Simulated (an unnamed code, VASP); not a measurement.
**Two plane-wave programs on LuHf4O**

```
CELL_PARAMETERS angstrom
5.39454 0.00000 0.00000
-2.69727 4.67181 0.00000
0.00000 0.00000 4.46692
ATOMIC_POSITIONS crystal
Lu 0.00000 0.00000 0.00000
Hf 0.33333 0.66667 0.00000
Hf 0.50062 0.49938 0.50000
Hf 0.50062 0.00123 0.50000
Hf 0.99877 0.49938 0.50000
O 0.66667 0.33333 0.00000
```

Change from the starting cell: species swapped into the CePdPt4 type (P-6m2, No. 187).

Alike in both runs: task relaxation of cell and atoms; functional PBE; k mesh 6 × 6 × 4; occupations gaussian, width 0.1 eV; no spin polarisation.

```csv
,VASP,unnamed code
version,VASP 6.6.1,unnamed code
potentials or method,"VASP PAW PBE potentials, release 64 (Lu, Hf_pv, O), cutoff 600 eV","scalar-relativistic, plane waves, PAW"
valence electrons in the cell,71,135
```

|  | VASP | unnamed code | unnamed code less VASP |
| --- | --- | --- | --- |
| gap on the k mesh at the Fermi level, each at its own relaxed structure (eV) | none | none | - |
| relaxed volume (Å³/atom) | 22.34 | 22.75 | +0.411 |
| relaxed cell length with the largest relative difference (Å) | 6.972 | 7.034 | +0.0622 |

A gap of «none» marks a metal or a gap that the smearing closes. VASP's potentials hold 71 valence electrons a cell and the unnamed code's 135, so a difference there can come from the potentials and not from the codes.

Spin-orbit coupling is off throughout. Noted on VASP's run: the volume moved by over 15 %.

Time and hardware:

|  | VASP | unnamed code |
| --- | --- | --- |
| wall time | not given | 165 s |
| run on | 1 core | 1 thread |
| processor | Intel Xeon Platinum 8559C (Emerald Rapids) | AMD EPYC 9R45 (Zen 5) |
| launch command | `mpirun -np 1 vasp_std > vasp.out` | `dft run input.yaml --threads 1 --pin off --max-ram 2560MiB --backend cpu --events-out ev --progress --plain --runs-dir out` |

Each run was timed once on a shared host, so it is rough. The unnamed code's time covers its whole relaxation, of 18 steps. The unnamed code was a development build.
